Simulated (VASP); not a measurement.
EuO:

```
CELL_PARAMETERS angstrom
0.00000 2.53030 -2.53030
0.00000 2.53030 2.53030
5.06059 0.00000 0.00000
ATOMIC_POSITIONS crystal
Eu 0.00000 0.00000 0.00000
Eu 0.50000 0.50000 0.50000
O 0.00000 0.00000 0.50000
O 0.50000 0.50000 0.00000
```

Base run:

* Program: VASP 6.6.1
* Functional: PBE
* Potentials or basis: VASP PAW PBE potentials, release 64 (Eu, O)
* Cutoff: 600 eV
* k mesh: 8 × 8 × 6
* Occupations: gaussian, width 0.05 eV
* Spin: collinear spin, ferromagnetic start
* Starting moments: [7.0, 7.0, 0.0, 0.0] μB

Its results: pressure -0.1 GPa; net moment 13.90 μB per cell; site moments Eu +6.58; O -0.10 μB.

Task: The run is repeated on the same cell with these changes: spin from collinear spin, ferromagnetic start to collinear spin, antiferromagnetic start; moments at the start from [7.0, 7.0, 0.0, 0.0] to [7.0, -7.0, 0.0, 0.0]. What comes out?

Result: Pressure -0.8 GPa; net moment 0.00 μB per cell; site moments Eu +6.47, -6.47; O +0.04, -0.04 μB.

Timing: of two timed runs behind this (PBE single point; inputs of 4 atoms), the shorter took 3.9 min of wall time and the longer 6.8 min, on one MPI rank of AMD EPYC 9R45 (Zen 5) or Intel Xeon Platinum 8488C (Sapphire Rapids). The hosts were shared with other jobs, which can slow a run.
